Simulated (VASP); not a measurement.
# Mo3W (P4/mmm) in VASP: notebook

Runs on Mo3W. Level: PBE. Tasks: single point.

All numbers are computed with VASP 6.6.1; they aren't measurements. Logs are shortened: lines on timing, memory, paths and dates and some standing lists are left out, and cuts for length are marked.

### 1 The cell of the first run

It takes space group P4/mmm (No. 123, tetragonal). Conventional cell: a = 3.068 Å, b = 3.068 Å, c = 6.136 Å, α = 90.00°, β = 90.00°, γ = 90.00°. Mo (site symmetry 4mm) has 10 Mo at 2.65 to 3.08 Å and 4 W at 2.66 Å within 3.5 Å. Within 3.5 Å of Mo (site symmetry 4/mmm) lie 12 Mo at 2.65 to 3.07 Å and 2 W at 3.07 Å. W (site symmetry 4/mmm) has 10 Mo at 2.66 to 3.07 Å and 4 W at 3.07 Å within 3.5 Å.

### 2 Single point, PBE (14.44 Å³/atom)

The input, INCAR:

```
PREC = Accurate
ENCUT = 500
EDIFF = 1E-6
ISMEAR = 0
SIGMA = 0.1
LREAL = F
LASPH = T
NELM = 120
ALGO = Normal
ISIF = 2
LWAVE = F
LCHARG = F
GGA = PE
NBANDS = 36
GGA_COMPAT = F
```

The input, KPOINTS:

```
Automatic mesh
0
Gamma
  12 12 6
```

The input, POSCAR:

```
Mo3W
1.0
    3.0677447459      0.0000000000      0.0000000000
    0.0000000000      3.0677447459      0.0000000000
    0.0000000000      0.0000000000      6.1360873116
Mo W
3 1
Direct
    0.5000000000      0.5000000000      0.7486501532
    0.0000000000      0.0000000000      0.5000000000
    0.5000000000      0.5000000000      0.2513498468
    0.0000000000      0.0000000000      0.0000000000
```

Potentials or basis: VASP PAW PBE potentials, release 64 (Mo_sv, W_sv).

The run is started by

```sh
cat potpaw_PBE.64/Mo_sv/POTCAR potpaw_PBE.64/W_sv/POTCAR > POTCAR
mpirun -np 1 vasp_std > vasp.out
```

OUTCAR:

```text
PREC = Accurate
   ENCUT = 500
   EDIFF = 1E-6
   ISMEAR = 0
   LREAL = F
   LASPH = T
   NELM = 120
   ISIF = 2
   GGA = PE

 ion  position               nearest neighbor table
   1  0.500  0.500  0.749-   2 2.65   2 2.65   2 2.65   2 2.65   4 2.66   4 2.66   4 2.66   4 2.66
                             3 3.05   3 3.08
   2  0.000  0.000  0.500-   1 2.65   3 2.65   1 2.65   3 2.65   1 2.65   3 2.65   1 2.65   3 2.65
                             4 3.07   4 3.07
   3  0.500  0.500  0.251-   2 2.65   2 2.65   2 2.65   2 2.65   4 2.66   4 2.66   4 2.66   4 2.66
                             1 3.05   1 3.08
   4  0.000  0.000  0.000-   1 2.66   3 2.66   1 2.66   3 2.66   1 2.66   3 2.66   1 2.66   3 2.66
                             2 3.07   2 3.07

  LATTYP: Found a simple tetragonal cell.
 ALAT       =     3.0677447459
 C/A-ratio  =     2.0001948727

  Lattice vectors:

 A1 = (   3.0677447459,   0.0000000000,   0.0000000000)
 A2 = (   0.0000000000,   3.0677447459,   0.0000000000)
 A3 = (   0.0000000000,   0.0000000000,   6.1360873116)

Analysis of symmetry for initial positions (statically):
=====================================================================
 Subroutine PRICEL returns:
 Original cell was already a primitive cell.

 Routine SETGRP: Setting up the symmetry group for a
 simple tetragonal supercell.

 Subroutine GETGRP returns: Found 16 space group operations
 (whereof 16 operations were pure point group operations)
 out of a pool of 16 trial point group operations.

The static configuration has the point symmetry D_4h.

Analysis of symmetry for dynamics (positions and initial velocities):
=====================================================================
 Subroutine PRICEL returns:
 Original cell was already a primitive cell.

 Routine SETGRP: Setting up the symmetry group for a
 simple tetragonal supercell.

 Subroutine GETGRP returns: Found 16 space group operations
 (whereof 16 operations were pure point group operations)
 out of a pool of 16 trial point group operations.

The dynamic configuration has the point symmetry D_4h.

 Subroutine INISYM returns: Found 16 space group operations
 (whereof 16 operations are pure point group operations),
 and found     1 'primitive' translations

----------------------------------------------------------------------------------------

                                     Primitive cell

  volume of cell :      57.7471

  direct lattice vectors                    reciprocal lattice vectors
     3.067744746  0.000000000  0.000000000     0.325972362  0.000000000  0.000000000
     0.000000000  3.067744746  0.000000000     0.000000000  0.325972362  0.000000000
     0.000000000  0.000000000  6.136087312     0.000000000  0.000000000  0.162970302

  length of vectors
     3.067744746  3.067744746  6.136087312     0.325972362  0.325972362  0.162970302

  position of ions in fractional coordinates (direct lattice)
     0.500000000  0.500000000  0.748650153
     0.000000000  0.000000000  0.500000000
     0.500000000  0.500000000  0.251349847
     0.000000000  0.000000000  0.000000000

  ion indices of the primitive-cell ions
   primitive index   ion index
                 1           1
                 2           2
                 3           3
                 4           4

----------------------------------------------------------------------------------------

 KPOINTS: Automatic mesh

Automatic generation of k-mesh.
 Grid dimensions read from file:
 generate k-points for:   12   12    6

 Generating k-lattice:

  Cartesian coordinates                     Fractional coordinates (reciprocal lattice)
     0.027164363  0.000000000  0.000000000     0.083333333  0.000000000  0.000000000
     0.000000000  0.027164363  0.000000000     0.000000000  0.083333333  0.000000000
     0.000000000  0.000000000  0.027161717     0.000000000  0.000000000  0.166666667

  Length of vectors
     0.027164363  0.027164363  0.027161717

  Shift w.r.t. Gamma in fractional coordinates (k-lattice)
     0.000000000  0.000000000  0.000000000

 Subroutine IBZKPT returns following result:
 ===========================================

 Found    112 irreducible k-points:

 Following reciprocal coordinates:
            Coordinates               Weight
  0.000000  0.000000  0.000000      1.000000
  0.083333  0.000000  0.000000      4.000000
  0.166667  0.000000  0.000000      4.000000
  0.250000  0.000000  0.000000      4.000000
  0.333333  0.000000  0.000000      4.000000
  0.416667  0.000000  0.000000      4.000000
[... 16 lines left out ...]
  0.333333  0.333333  0.000000      4.000000
  0.416667  0.333333  0.000000      8.000000
 [... further k-points ...]
   k-points           NKPTS =    112   k-points in BZ     NKDIM =    112   number of bands    NBANDS=     36
   number of dos      NEDOS =    301   number of ions     NIONS =      4
   total plane-waves  NPLWV =  27648
   dimension x,y,z NGX =    24 NGY =   24 NGZ =   48
   dimension x,y,z NGXF=    48 NGYF=   48 NGZF=   96
   ions per type =               3   1
   NGX,Y,Z   is equivalent  to a cutoff of  13.01, 13.01, 13.00 a.u.
   NGXF,Y,Z  is equivalent  to a cutoff of  26.01, 26.01, 26.01 a.u.
 SYSTEM =  unknown system
   PREC   = accura    normal or accurate (medium, high low for compatibility)
   ISTART =      0    job   : 0-new  1-cont  2-samecut
   ICHARG =      2    charge: 1-file 2-atom 10-const
   ISPIN  =      1    spin polarized calculation?
   LNONCOLLINEAR =      F non collinear calculations
   LSORBIT =      F    spin-orbit coupling
   LASPH  =      T    aspherical Exc in radial PAW
   ENCUT  =  500.0 eV  36.75 Ry    6.06 a.u.   5.59  5.59 11.19*2*pi/ulx,y,z
   NELM   =    120;   NELMIN=  2; NELMDL= -5     # of ELM steps
   EDIFF  = 0.1E-05   stopping-criterion for ELM
   LREAL  =      F    real-space projection
[... 7 lines left out ...]
   TEBEG  =    0.0;   TEEND  =   0.0 temperature during run
   PSTRESS=    0.0 pullay stress
   NELECT =      56.0000    total number of electrons
   NUPDOWN=      -1.0000    fix difference up-down
   EMIN   =  10.00;   EMAX   =-10.00  energy-range for DOS
   EFERMI =   0.00;   METHOD = LEGACY
   ISMEAR =     0;   SIGMA  =   0.10  broadening in eV -4-tet -1-fermi 0-gaus
   EFERMI_NEDOS =   21; number of points for ismear=-14 and -15
   IALGO  =     38    algorithm
   IMIX   =      4    mixing-type and parameters
     AMIX     =   0.40;   BMIX     =  1.00
     AMIX_MAG =   1.60;   BMIX_MAG =  1.00
  volume/ion in A,a.u.               =      14.44        97.42
  Fermi-wavevector in a.u.,A,eV,Ry     =   1.620420  3.062149 35.725634  2.625760
  Thomas-Fermi vector in A             =   2.714361
   LORBIT       =      0    0 simple, 1 ext, 2 COOP (PROOUT), +10 PAW based schemes
   GGA     = PE    functional components
   LHFCALC =     F    Hartree Fock is set to
   AEXX    =    0.0000 exact exchange contribution
   IVDW    =     0    specifies the selected vdW correction
   LEPSILON=     F    determine dielectric tensor
   LRPA    =     F    only Hartree local field effects (RPA)
 non-spin polarized calculation
 Gauss-broadening in eV      SIGMA  =   0.10
  energy-cutoff  :      500.00
  volume of cell :       57.75
 maximum number of plane-waves:      1495
 NGX is ok and might be reduce to    24
   NGX = 11   NGY = 11   NGZ = 23

 number of electron      55.9999997 magnetization

 Free energy of the ion-electron system (eV)
  ---------------------------------------------------
  ext. energy  EPLUGINS =         0.00000000
  ---------------------------------------------------
  free energy    TOTEN  =       -45.24690763 eV

  energy without entropy =      -45.23647732  energy(sigma->0) =      -45.24169247

 E-fermi :  13.7338     XC(G=0): -13.9311

 val. band max:       13.7302087767   @ k =   0.1667   0.0000   0.5000
 cond. band min:      13.7411718229   @ k =   0.0833   0.0833   0.5000
 fundamental gap:      0.0109630462
 Fermi energy:        13.7337836839

 k-point     1 :       0.0000    0.0000    0.0000
  band No.  band energies     occupation
      1     -60.3534      2.00000
      2     -47.5659      2.00000
      3     -47.2798      2.00000
      4     -47.1154      2.00000
      5     -24.7007      2.00000
      6     -24.5494      2.00000
[... 28 lines left out ...]
     35      17.4968      0.00000
     36      17.6477      0.00000

 k-point     2 :       0.0833    0.0000    0.0000
  band No.  band energies     occupation
      1     -60.3523      2.00000
      2     -47.5568      2.00000
      3     -47.2776      2.00000
      4     -47.1211      2.00000
      5     -24.7033      2.00000
      6     -24.5746      2.00000
[... 28 lines left out ...]
     35      17.5165      0.00000
     36      17.6922      0.00000

 k-point     3 :       0.1667    0.0000    0.0000
  band No.  band energies     occupation
      1     -60.3495      2.00000
      2     -47.5304      2.00000
      3     -47.2716      2.00000
      4     -47.1382      2.00000
      5     -24.7111      2.00000
      6     -24.6425      2.00000
[... 28 lines left out ...]
     35      16.7260      0.00000
     36      16.9004      0.00000

 k-point     4 :       0.2500    0.0000    0.0000
  band No.  band energies     occupation
      1     -60.3457      2.00000
      2     -47.4895      2.00000
      3     -47.2633      2.00000
      4     -47.1663      2.00000
      5     -24.7335      2.00000
      6     -24.7233      2.00000
[... 28 lines left out ...]
     35      17.0194      0.00000
     36      17.5993      0.00000

 k-point     5 :       0.3333    0.0000    0.0000
  band No.  band energies     occupation
      1     -60.3418      2.00000
      2     -47.4386      2.00000
      3     -47.2551      2.00000
      4     -47.2044      2.00000
      5     -24.8225      2.00000
      6     -24.7374      2.00000
[... 655 lines left out ...]
 k-point    22 :       0.5000    0.2500    0.0000
  band No.  band energies     occupation
      1     -60.3308      2.00000
      2     -47.3350      2.00000
      3     -47.2634      2.00000
      4     -47.2318      2.00000
      5     -24.8946      2.00000
      6     -24.6877      2.00000
[... 28 lines left out ...]
     35      17.4885      0.00000
     36      17.5644      0.00000

 k-point    23 :       0.3333    0.3333    0.0000
  band No.  band energies     occupation
      1     -60.3309      2.00000
      2     -47.3653      2.00000
      3     -47.2323      2.00000
      4     -47.2319      2.00000
      5     -24.8045      2.00000
      6     -24.7879      2.00000
[... 28 lines left out ...]
     35      16.7640      0.00000
     36      16.7988      0.00000

 k-point    24 :       0.4167    0.3333    0.0000
  band No.  band energies     occupation
      1     -60.3283      2.00000
      2     -47.3395      2.00000
      3     -47.2470      2.00000
      4     -47.2262      2.00000
      5     -24.8660      2.00000
      6     -24.7912      2.00000
[... 28 lines left out ...]
     35      16.8890      0.00000
     36      17.6992      0.00000

 [... further k-points ...]

------------------------ aborting loop because EDIFF is reached ----------------------------------------

  FORCE on cell =-STRESS in cart. coord.  units (eV):
  Direction    XX          YY          ZZ          XY          YZ          ZX
  --------------------------------------------------------------------------------------
  -------------------------------------------------------------------------------------
  Total       11.6539898     11.6539898     11.6397307      0.0000000     -0.0000000      0.0000000
  in kB      323.3368802    323.3368802    322.9412664      0.0000000     -0.0000000      0.0000000
  external PRESSURE =     323.2050090 kB  Pullay stress =       0.0000000 kB

 VOLUME and BASIS-vectors are now :
 -----------------------------------------------------------------------------
  energy-cutoff  :      500.00
  volume of cell :       57.75
      direct lattice vectors                 reciprocal lattice vectors
     3.067744746  0.000000000  0.000000000     0.325972362  0.000000000  0.000000000
     0.000000000  3.067744746  0.000000000     0.000000000  0.325972362  0.000000000
     0.000000000  0.000000000  6.136087312     0.000000000  0.000000000  0.162970302

 POSITION                                       TOTAL-FORCE (eV/Angst)
 -----------------------------------------------------------------------------------
      1.53387      1.53387      4.59378        -0.000000     -0.000000     -0.013938
      0.00000      0.00000      3.06804         0.000000      0.000000      0.000000
      1.53387      1.53387      1.54230         0.000000      0.000000      0.013938
      0.00000      0.00000      0.00000         0.000000      0.000000      0.000000
 -----------------------------------------------------------------------------------
    total drift:                                0.000000     -0.000000      0.000000

  FREE ENERGIE OF THE ION-ELECTRON SYSTEM (eV)
  ---------------------------------------------------
  free  energy   TOTEN  =       -45.2469076321 eV

  energy  without entropy=      -45.2364773163  energy(sigma->0) =      -45.24169247
```

It took 1.7 min on 1 thread of AMD EPYC 9R45 (Zen 5), shared host; peak memory 0.27 GiB.

What came out:

```
Free energy            : -45.2469 eV
Pressure               : 32.3 GPa
Largest force          : 0.014 eV/Å
Band gap on the k mesh : zero (bands 28 and 29 overlap by 2.33 eV)
```

Forces on the atoms (eV/Å):
```
Mo   0.000  0.000 -0.014
Mo   0.000  0.000  0.000
Mo   0.000  0.000  0.014
W    0.000  0.000  0.000
```

Caveat: the cell stands under pressure; spin-orbit coupling is left out, which moves the levels of the heavy elements.

### 3 Single point, PBE

This run uses another cell than the first one, of 15.88 Å³/atom.

The input, INCAR:

```
  ALGO = Normal
  EDIFF = 1E-6
  ENCUT = 500
  GGA = PE
  GGA_COMPAT = F
  ISIF = 2
  ISMEAR = 0
  LASPH = T
  LCHARG = F
  LREAL = F
  LWAVE = F
  NBANDS = 36
  NELM = 120
  PREC = Accurate
  SIGMA = 0.1
```

The input, KPOINTS:

```
k-points
0
Gamma
  8 8 12
```

The input, POSCAR:

```
Mo3W
1.0
    4.4812157585      0.0000000000      0.0000000000
    0.0000000000      4.4812157585      0.0000000000
    0.0000000000      0.0000000000      3.1630293403
Mo W
3 1
Direct
    0.0000000000      0.0000000000      0.5000000000
    0.0000000000      0.5000000000      0.0000000000
    0.5000000000      0.0000000000      0.0000000000
    0.5000000000      0.5000000000      0.5000000000
```

Potentials or basis: VASP PAW PBE potentials, release 64 (Mo_sv, W_sv).

The run is started by

```sh
cat potpaw_PBE.64/Mo_sv/POTCAR potpaw_PBE.64/W_sv/POTCAR > POTCAR
mpirun -np 1 vasp_std > vasp.out
```

It took 1.9 min on 1 thread of AMD EPYC 9R45 (Zen 5), shared host; peak memory 0.28 GiB.

The run converged. Its results:

| Item | Value |
| --- | --- |
| Free energy | -45.7761 eV |
| Pressure | 0.5 GPa |
| Band gap on the k mesh | zero (bands 28 and 29 overlap by 2.15 eV) |

Levels at points of the mesh, in eV from the Fermi level:
```tsv
k point	band 24	band 25	band 26	band 27	band 28	band 29	band 30	band 31	band 32	band 33
(0.00, 0.00, 0.00)	-1.34	-1.32	-1.32	1.32	1.32	1.56	1.70	1.71	1.97	2.26
(0.50, 0.00, 0.00)	-2.47	-1.68	-1.62	-0.83	-0.67	0.21	0.32	0.98	1.06	1.33
(0.50, 0.50, 0.00)	-2.64	-0.71	-0.68	-0.67	-0.67	-0.62	-0.54	-0.54	-0.38	0.82
(0.00, 0.00, 0.50)	-2.65	-2.64	-2.64	-0.68	-0.68	-0.54	-0.54	0.83	1.08	2.39
(0.50, 0.00, 0.50)	-2.96	-1.97	-1.88	-1.82	-1.72	1.21	1.25	1.51	1.62	2.39
(0.50, 0.50, 0.50)	-3.38	1.14	1.33	1.33	1.53	1.54	1.74	1.74	1.87	2.27
```

Caveat: spin-orbit coupling is left out, which moves the levels of the heavy elements.

### 4 Single point, PBE (14.91 Å³/atom)

This run uses another cell than the first one, of 14.91 Å³/atom.

The input, INCAR:

```
SYSTEM = Mo3W
PREC = Accurate ; ENCUT = 500
EDIFF = 1E-6 ; ISMEAR = 0
SIGMA = 0.1 ; LREAL = .FALSE.
LASPH = .TRUE. ; NELM = 120
ALGO = Normal ; ISIF = 2
LWAVE = .FALSE. ; LCHARG = .FALSE.
GGA = PE ; NBANDS = 36
GGA_COMPAT = .FALSE.
```

The input, KPOINTS:

```
regular mesh
0
G
  12 12 6
  0 0 0
```

The input, POSCAR:

```
Mo3W
1.0
    3.1010621397      0.0000000000      0.0000000000
    0.0000000000      3.1010621397      0.0000000000
    0.0000000000      0.0000000000      6.2029102333
Mo W
3 1
Direct
    0.5000000000      0.5000000000      0.7488960919
    0.0000000000      0.0000000000      0.5000000000
    0.5000000000      0.5000000000      0.2511039081
    0.0000000000      0.0000000000      0.0000000000
```

The run is started by

```sh
cat potpaw_PBE.64/Mo_sv/POTCAR potpaw_PBE.64/W_sv/POTCAR > POTCAR
mpirun -np 1 vasp_std > vasp.out
```

It took 1.8 min on 1 thread of AMD EPYC 9R45 (Zen 5), shared host; peak memory 0.28 GiB.

Results (log left out):

| Quantity | Value |
| --- | --- |
| Free energy | -45.5564 eV |
| Pressure | 20.0 GPa |
| Largest force | 0.011 eV/Å |
| Band gap on the k mesh | zero (bands 28 and 29 overlap by 2.15 eV) |

Forces in eV/Å, atoms in the order of the input:
```
Mo   0.000  0.000 -0.011
Mo   0.000  0.000  0.000
Mo   0.000  0.000  0.011
W    0.000  0.000  0.000
```

Levels at points of the mesh, in eV from the Fermi level:
| k point | band 25 | band 26 | band 27 | band 28 | band 29 | band 30 | band 31 | band 32 |
| --- | --- | --- | --- | --- | --- | --- | --- | --- |
| (0.00, 0.00, 0.00) | -1.52 | -1.52 | -0.80 | -0.80 | -0.64 | -0.64 | 0.82 | 1.08 |
| (0.50, 0.00, 0.00) | -0.81 | -0.80 | -0.65 | -0.65 | 0.82 | 1.07 | 1.51 | 1.51 |
| (0.50, 0.50, 0.00) | -2.85 | -2.85 | 1.51 | 1.51 | 1.77 | 1.83 | 2.40 | 2.42 |
| (0.00, 0.00, 0.50) | -1.49 | -1.49 | -0.96 | -0.77 | -0.06 | 0.06 | 1.55 | 1.55 |
| (0.50, 0.00, 0.50) | -1.88 | -1.87 | -1.85 | -1.70 | 0.66 | 0.70 | 0.93 | 0.96 |
| (0.50, 0.50, 0.50) | -0.87 | -0.87 | -0.55 | -0.55 | 2.04 | 2.06 | 2.28 | 2.43 |

Caveat: the cell stands under pressure; spin-orbit coupling is left out, which moves the levels of the heavy elements.

### 5 The runs side by side

```tsv
cell	k mesh	gap on the mesh (eV)	pressure (GPa)	largest force (eV/Å)
a = 3.068, b = 3.068, c = 6.136 Å, 4 atoms, atomic positions A	12 × 12 × 6	none	32.3	0.01
a = 4.481, b = 4.481, c = 3.163 Å, 4 atoms, atomic positions B	8 × 8 × 12	none	0.5	-
a = 3.101, b = 3.101, c = 6.203 Å, 4 atoms, atomic positions A	12 × 12 × 6	none	20.0	0.01
```

Alike in all rows: task single point; level PBE; potentials or basis VASP PAW PBE potentials, release 64 (Mo_sv, W_sv); no spin polarisation; cutoff (eV) 500; smearing gaussian 0.1 eV.

Caveats: spin-orbit coupling is left out, which moves the levels of the heavy elements; the cell stands under pressure (at least some runs).

Absolute energies hang on the potentials; compare differences alone.
